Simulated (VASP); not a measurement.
Write the native input for VASP 6.6.1 that does the following.

- Task: electric field gradients
- Functional: PBE
- Potentials or basis: VASP PAW PBE potentials, release 64 (Ga_d, As)
- Cutoff: 400 eV
- k mesh: 8 × 8 × 8
- Occupations: gaussian, width 0.01 eV
- Spin: no spin polarisation
- Dipole correction: no
- Further INCAR settings: ALGO = Normal; EDIFF = 1e-08; NBANDS = 16

The structure of GaAs lies in POSCAR:

```
GaAs
1.0
    0.0000000000      2.8194337500      2.8406325000
    2.8194337500      0.0000000000      2.8406325000
    2.8194337500      2.8194337500      0.0000000000
Ga As
1 1
Direct
    0.0000000000      0.0000000000      0.0000000000
    0.2500000000      0.2500000000      0.2500000000
```

The input as run:

INCAR

```
SYSTEM = GaAs
PREC     = Accurate       ! precision mode
ENCUT    = 400            ! plane-wave cutoff, eV
EDIFF    = 1E-8           ! SCF threshold, eV
ISMEAR   = 0              ! smearing method
SIGMA    = 0.01           ! smearing width, eV
LREAL    = .False.        ! projectors in reciprocal space
LASPH    = .True.         ! aspherical terms in the spheres
NELM     = 120            ! most SCF steps
ALGO     = Normal         ! electronic algorithm
ISIF     = 2              ! what is computed and relaxed
LWAVE    = .False.        ! write WAVECAR
LCHARG   = .False.        ! write CHGCAR
GGA      = PE             ! functional
LEFG     = .True.       
NBANDS   = 16             ! bands
GGA_COMPAT= .False.
```

KPOINTS

```
regular mesh
0
Gamma
  8 8 8
  0 0 0
```

Potentials or basis: VASP PAW PBE potentials, release 64 (Ga_d, As).

The run is started by

```sh
$ cat potpaw_PBE.64/Ga_d/POTCAR potpaw_PBE.64/As/POTCAR > POTCAR
$ mpirun -np 1 vasp_std > vasp.out
```

It gave:

| Quantity | Value |
| --- | --- |
| Pressure | 3.3 GPa |
| Band gap on the k mesh | 0.51 eV |
| Largest electric field gradient by atom | Ga -1.2; As +1.9 V/Å² |

Caveat: the cell stands under pressure; semilocal functionals underestimate gaps, and a narrow one can read as zero; without QUAD_EFG the Cq values of the log hold for a quadrupole moment of 1 mb, not for the nuclei.

Run time: 36 s on 1 thread of Intel Xeon 8481C, with other jobs on the host, peak memory 0.17 GiB.
